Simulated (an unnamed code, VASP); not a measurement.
## ZnS in VASP and in the unnamed code

```
Zn S
1.0
     3.87300    0.00000    0.00000
    -1.93650    3.35412    0.00000
     0.00000    0.00000   12.68476
Zn S
4 4
Direct
  0.66667 0.33333 0.75000
  0.33333 0.66667 0.25000
  0.00000 0.00000 0.50000
  0.00000 0.00000 0.00000
  0.66667 0.33333 0.93750
  0.33333 0.66667 0.43750
  0.00000 0.00000 0.68750
  0.00000 0.00000 0.18750
```

Alike in both runs: task single point; functional r2SCAN; k mesh 8 × 8 × 3; occupations fermi-dirac, width 0.05 eV; no spin polarisation.

|  | VASP | unnamed code |
| --- | --- | --- |
| version | VASP 6.6.1 | unnamed code |
| potentials or method | VASP PAW PBE potentials, release 64 (Zn, S) | unnamed-code PAW |
| plane-wave cutoff (eV) | 520 | 500 |
| valence electrons in the cell | 72 | 72 |

```csv
,VASP,unnamed code,unnamed code less VASP
gap on the k mesh at the Fermi level (eV),2.51,2.51,-0.006
least direct gap on the mesh (eV),2.51,2.51,-0.006
pressure (GPa),-3.6,-3.6,0.00
"traceless stress, the component that is largest in VASP (GPa)",-0.10,-0.10,-0.001
rms of the force components (eV/Å),0.010,0.011,+0.0009
```

VASP's potentials were made for PBE, not for r2SCAN. Atom by atom the forces differ by 0.006 eV/Å (rms over components).

Noted on the unnamed code's run: odd divisions of the mesh miss points on the zone boundary, where band edges often lie, so the gap on the mesh can be too wide.

Time and hardware:

|  | VASP | unnamed code |
| --- | --- | --- |
| wall time | not given | 16 s |
| run on | 1 core | 2 threads |
| processor | Intel Xeon 6975P-C (Granite Rapids) | Intel Xeon Platinum 8488C (Sapphire Rapids) |
| launch command | `mpirun -np 1 vasp_std > vasp.out` | `dft run input.yaml --threads 2 --pin off --max-ram 5120MiB --backend cpu --events-out ev --progress --plain --runs-dir out` |

Each time is that of a single run on a shared host, so it is rough. A run may also have computed things that aren't shown. The unnamed code was a development build.
